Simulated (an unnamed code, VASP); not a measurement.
Bi3Sb2 in VASP and in the unnamed code

```
CELL_PARAMETERS angstrom
5.19631 0.00000 0.00000
-2.59816 4.50014 0.00000
0.00000 0.00000 7.28391
ATOMIC_POSITIONS crystal
Sb 0.33333 0.66667 0.20186
Sb 0.66667 0.33333 0.79814
Bi 0.00000 0.00000 0.00000
Bi 0.33333 0.66667 0.64100
Bi 0.66667 0.33333 0.35900
```

Alike in both runs: functional PBE; k mesh 6 × 6 × 4; occupations gaussian, width 0.1 eV; no spin polarisation.

The unnamed code relaxed the structure, and its values are those at the end. VASP's run is a single point on that final structure, the one shown.

```csv
,VASP,unnamed code
version,VASP 6.6.1,unnamed code
potentials or method,"VASP PAW PBE potentials, release 64 (Sb, Bi_d)","scalar-relativistic, plane waves, PAW"
plane-wave cutoff (eV),520,420
valence electrons in the cell,55,75
```

|  | VASP | unnamed code | unnamed code less VASP |
| --- | --- | --- | --- |
| gap on the k mesh at the Fermi level (eV) | none | none | - |
| pressure (GPa) | 0.1 | 0.2 | +0.07 |
| rms of the force components (eV/Å) | 0.010 | 0.010 | -0.0004 |

A gap of «none» marks a metal or a gap that the smearing closes. With one functional, cell and mesh, what is left measures potentials, basis and numerics. VASP's potentials hold 55 valence electrons a cell and the unnamed code's 75, so a difference there can come from the potentials and not from the codes.

Spin-orbit coupling is off throughout.

Cost of the runs:

- unnamed code: 31 s of wall time on 1 thread of an Intel Xeon 6975P-C (Granite Rapids), started by `dft run input.yaml --threads 1 --pin off --max-ram 2560MiB --backend cpu --events-out ev --progress --plain --runs-dir out`.

Each time is that of a single run on a host shared with other jobs, which can slow it. The unnamed code's time covers its whole relaxation, of 6 steps. The unnamed code was a development build.
